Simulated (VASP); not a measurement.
The system is Na3AlO3.

```
Na Al O
1.0
     4.46663    0.00000    0.00000
    -2.23332    3.86822    0.00000
     0.00000    0.00000    6.86799
Na Al O
3 1 3
Direct
  0.33333 0.66667 0.26715
  0.66667 0.33333 0.26715
  0.00000 0.00000 0.80262
  0.00000 0.00000 0.38625
  0.50000 0.00000 0.67136
  0.00000 0.50000 0.67136
  0.50000 0.50000 0.67136
```

The cell was generated, and may not be a known phase.

| Item | Value |
| --- | --- |
| Program | VASP 6.6.1 |
| Task | relaxation of cell and atoms |
| Functional | PBE |
| Potentials or basis | VASP PAW PBE potentials, release 64 (Na_pv, Al, O) |
| Cutoff | 600 eV |
| k mesh | 3 × 3 × 2 |
| Occupations | gaussian, width 0.15 eV |
| Spin | no spin polarisation |

At the start: pressure 3.4 GPa; volume 16.95 Å³/atom.

Q: Where does the relaxation end?

A: Over 29 steps the energy falls by 792.3 meV/atom and the volume is 19.12 Å³/atom (+12.8 %); space group P6mm (No. 183, to 0.1 Å) before and after.

The path:
```csv
step,energy change (eV),largest force (eV/Å),pressure (GPa),volume (Å³)
1,0.0000,3.0965,3.43,118.66
2,-1.5270,2.4948,-2.07,124.56
3,-2.2978,3.9003,-5.73,133.42
4,-2.3786,2.3580,-5.24,130.82
5,-3.4558,3.1214,-3.99,120.38
6,-3.8017,3.9239,-0.49,111.33
7,-4.3072,1.3046,2.58,105.82
8,-4.3092,1.1148,2.93,105.41
9,-4.5003,0.4561,0.22,108.29
10,-4.5289,0.9139,-1.25,110.24
11,-4.5860,0.8133,-1.18,109.52
12,-4.7288,0.5264,-0.79,107.27
13,-4.8565,0.3722,1.45,102.39
14,-4.9586,0.4115,0.96,105.30
15,-5.2185,0.3354,0.29,113.82
16,-5.2228,1.1449,1.41,129.90
17,-5.3375,0.5262,0.99,122.13
18,-5.3333,0.6769,1.11,124.12
19,-5.3981,0.6947,0.24,129.07
20,-5.4091,0.7373,-0.25,132.31
21,-5.4512,0.5379,0.02,131.88
22,-5.5024,0.2943,0.76,130.77
23,-5.5030,0.2876,0.86,130.63
24,-5.5177,0.2454,-0.12,133.31
25,-5.5183,0.2361,-0.35,133.97
26,-5.5281,0.1942,-0.24,133.95
27,-5.5357,0.1377,0.00,133.89
28,-5.5434,0.0840,-0.07,133.85
29,-5.5460,0.0577,-0.13,133.81
```

Final structure:
```
Na Al O
1.0
     4.40994    0.00000    0.00000
    -2.20497    3.81912    0.00000
     0.00000    0.00000    7.94509
Na Al O
3 1 3
Cartesian
  0.0000 2.5461 2.4233
  2.2050 1.2730 2.4233
  -2.2050 3.8191 7.4823
  0.0000 0.0000 4.3516
  2.2050 0.0000 4.3374
  -1.1025 1.9096 4.3374
  1.1025 1.9096 4.3374
```

Caveat: the k points lie up to 0.55 Å⁻¹ apart in the final cell; a cell axis changed by over 15 % at a fixed basis, so the end point is rough; the relaxation stopped at a loose force limit of 0.08 eV/Å, so its end isn't a converged minimum.

Cost: the PBE cell relaxation behind this (7 atoms in its input) took 11 min of wall time on one MPI rank of Intel Xeon (Emerald Rapids). Command: `mpirun -np 1 vasp_std > vasp.out`. The host was shared, so the time is rough.
